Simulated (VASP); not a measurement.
# RaTe (P6_3/mmc) in VASP: notebook, part 2 of 2

VASP 6.6.1. Earlier steps stand in the parts before.

## 4. Relaxation of shape and atoms at fixed volume, PBE

Contents of INCAR:

```
SYSTEM = RaTe
PREC = Accurate
ENCUT = 600
EDIFF = 1E-6
ISMEAR = 0
SIGMA = 0.05
LREAL = .False.
LASPH = .True.
NELM = 100
ALGO = Normal
ISIF = 4
LWAVE = .False.
LCHARG = .False.
GGA = PE
IBRION = 2
NSW = 60
EDIFFG = -0.01
```

Contents of KPOINTS:

```
regular mesh
0
Gamma
  6 6 4
  0 0 0
```

Contents of POSCAR:

```
RaTe
1.0
    5.0355081143      0.0000000000      0.0000000000
   -2.5177540572      4.3608779480      0.0000000000
    0.0000000000      0.0000000000      8.8246639616
Ra Te
2 2
Direct
    0.0000000000      0.0000000000      0.0000000000
    0.0000000000      0.0000000000      0.5000000000
    0.3333333333      0.6666666667      0.2500000000
    0.6666666667      0.3333333333      0.7500000000
```

Potentials or basis: VASP PAW PBE potentials, release 64 (Ra_sv, Te).

Launch:

```
$ cat potpaw_PBE.64/Ra_sv/POTCAR potpaw_PBE.64/Te/POTCAR > POTCAR
$ mpirun -np 1 vasp_std > vasp.out
```

OUTCAR:

```text
SYSTEM = RaTe
   PREC = Accurate
   ENCUT = 600
   EDIFF = 1E-6
   ISMEAR = 0
   LREAL = .False.
   LASPH = .True.
   NELM = 100
   ISIF = 4
   GGA = PE
   IBRION = 2
   NSW = 60
   EDIFFG = -0.01

 ion  position               nearest neighbor table
   1  0.000  0.000  0.000-   3 3.65   4 3.65   4 3.65   3 3.65   4 3.65   3 3.65
   2  0.000  0.000  0.500-   3 3.65   4 3.65   4 3.65   3 3.65   4 3.65   3 3.65
   3  0.333  0.667  0.250-   1 3.65   2 3.65   1 3.65   2 3.65   1 3.65   2 3.65
   4  0.667  0.333  0.750-   1 3.65   2 3.65   1 3.65   2 3.65   1 3.65   2 3.65

  LATTYP: Found a hexagonal cell.
 ALAT       =     5.0355081143
 C/A-ratio  =     1.7524872885

  Lattice vectors:

 A1 = (   5.0355081143,   0.0000000000,   0.0000000000)
 A2 = (  -2.5177540572,   4.3608779480,   0.0000000000)
 A3 = (   0.0000000000,   0.0000000000,   8.8246639616)

Analysis of symmetry for initial positions (statically):
=====================================================================
 Subroutine PRICEL returns:
[... 173 lines left out ...]

 E-fermi :   2.7523     XC(G=0):  -8.0377

 val. band max:        2.5293247359   @ k =   0.0000   0.0000   0.0000
 cond. band min:       4.5188537947   @ k =   0.5000   0.0000   0.0000
 fundamental gap:      1.9895290588
 Fermi energy:         2.7522610967

 k-point     1 :       0.0000    0.0000    0.0000
  band No.  band energies     occupation
      1     -26.5678      2.00000
      2     -26.5518      2.00000
      3      -8.9482      2.00000
      4      -8.2650      2.00000
      5      -8.2650      2.00000
      6      -8.2008      2.00000
[... 472 lines left out ...]
     19       7.0410      0.00000
     20       7.0479      0.00000

------------------------ aborting loop because EDIFF is reached ----------------------------------------

  FORCE on cell =-STRESS in cart. coord.  units (eV):
  Direction    XX          YY          ZZ          XY          YZ          ZX
  --------------------------------------------------------------------------------------
  -------------------------------------------------------------------------------------
  Total       -0.0271949     -0.0271949     -0.0011393      0.0000000     -0.0000000     -0.0000000
  in kB       -0.2248444     -0.2248444     -0.0094194      0.0000000     -0.0000000     -0.0000000
  external PRESSURE =      -0.1530361 kB  Pullay stress =       0.0000000 kB

 VOLUME and BASIS-vectors are now :
 -----------------------------------------------------------------------------
  energy-cutoff  :      600.00
  volume of cell :      193.78
      direct lattice vectors                 reciprocal lattice vectors
     5.035508114  0.000000000  0.000000000     0.198589691  0.114655812  0.000000000
    -2.517754057  4.360877948  0.000000000     0.000000000  0.229311623  0.000000000
     0.000000000  0.000000000  8.824663962     0.000000000  0.000000000  0.113318763

 POSITION                                       TOTAL-FORCE (eV/Angst)
 -----------------------------------------------------------------------------------
      0.00000      0.00000      0.00000        -0.000000     -0.000000      0.000000
      0.00000      0.00000      4.41233        -0.000000     -0.000000      0.000000
     -0.00000      2.90725      2.20617         0.000000     -0.000000     -0.000000
      2.51775      1.45363      6.61850        -0.000000      0.000000     -0.000000
 -----------------------------------------------------------------------------------
    total drift:                                0.000000     -0.000000     -0.000000

  FREE ENERGIE OF THE ION-ELECTRON SYSTEM (eV)
  ---------------------------------------------------
  free  energy   TOTEN  =       -15.4362893343 eV

  energy  without entropy=      -15.4362893343  energy(sigma->0) =      -15.43628933

 reached required accuracy - stopping structural energy minimisation
```

OSZICAR:

```text
N       E                     dE             d eps       ncg     rms          rms(c)
DAV:   1     0.276319596935E+03    0.27632E+03   -0.12599E+04   840   0.146E+03
DAV:   2     0.169237835918E+02   -0.25940E+03   -0.25167E+03  1276   0.305E+02
DAV:   3    -0.147067042662E+02   -0.31630E+02   -0.31437E+02   988   0.102E+02
DAV:   4    -0.158547993575E+02   -0.11481E+01   -0.11459E+01  1160   0.234E+01
DAV:   5    -0.158906983690E+02   -0.35899E-01   -0.35885E-01  1312   0.396E+00    0.133E+01
DAV:   6    -0.154336126199E+02    0.45709E+00   -0.93583E-01   988   0.398E+00    0.772E+00
DAV:   7    -0.154318013378E+02    0.18113E-02   -0.98737E-01   960   0.379E+00    0.280E+00
DAV:   8    -0.154421751293E+02   -0.10374E-01   -0.99494E-02   988   0.166E+00    0.239E+00
DAV:   9    -0.154427235453E+02   -0.54842E-03   -0.92498E-03  1164   0.564E-01    0.791E-01
DAV:  10    -0.154356335613E+02    0.70900E-02   -0.26119E-02   964   0.668E-01    0.657E-01
DAV:  11    -0.154363089292E+02   -0.67537E-03   -0.45539E-03   980   0.304E-01    0.877E-01
DAV:  12    -0.154362964054E+02    0.12524E-04   -0.20426E-04  1164   0.822E-02    0.471E-01
DAV:  13    -0.154362933450E+02    0.30604E-05   -0.17592E-05  1096   0.224E-02    0.317E-01
DAV:  14    -0.154362962315E+02   -0.28865E-05   -0.40736E-06   800   0.105E-02    0.255E-01
DAV:  15    -0.154362901904E+02    0.60411E-05   -0.10230E-05  1004   0.151E-02    0.998E-02
DAV:  16    -0.154362893343E+02    0.85615E-06   -0.25359E-06   812   0.716E-03
   1 F= -.15436289E+02 E0= -.15436289E+02  d E =-.154363E+02
```

Run time: 71 s. Hardware: 1 thread of AMD EPYC 9R45 (Zen 5), shared host; peak memory 0.37 GiB.

Results:

```
Free energy             : -15.4363 eV
Pressure after relaxing : 0.0 GPa
Band gap on the k mesh  : 1.99 eV (least direct gap 2.04 eV)
```

Final structure:
```xyz
4
Lattice="5.0355 0.0000 0.0000 -2.5178 4.3609 0.0000 0.0000 0.0000 8.8247" Properties=species:S:1:pos:R:3 pbc="T T T"
Ra    0.0000    0.0000    0.0000
Ra    0.0000    0.0000    4.4123
Te    0.0000    2.9073    2.2062
Te    2.5178    1.4536    6.6185
```

Caveat: spin-orbit coupling is left out, which moves the levels of the heavy elements. A k mesh can miss the band edges.

## 5. The runs side by side

```tsv
task	cell	cutoff (eV)	gap on the mesh (eV)	pressure (GPa)
single point	a = 5.034, b = 5.034, c = 8.822 Å, angles 90.0, 90.0, 120.0°, 4 atoms	520	1.99	0.0
single point	a = 5.036, b = 5.036, c = 8.825 Å, angles 90.0, 90.0, 120.0°, 4 atoms	520	1.99	0.0
relaxation of shape and atoms at fixed volume	relaxed from a = 5.036, b = 5.036, c = 8.825 Å, angles 90.0, 90.0, 120.0°, 4 atoms	600	1.99	0.0
```

Alike in all rows: level PBE; potentials or basis VASP PAW PBE potentials, release 64 (Ra_sv, Te); no spin polarisation; k mesh 6 × 6 × 4; smearing gaussian 0.05 eV.

Caveats: spin-orbit coupling is left out, which moves the levels of the heavy elements.

Total energies depend on the potentials used, so only differences within one code and one set of settings carry meaning.
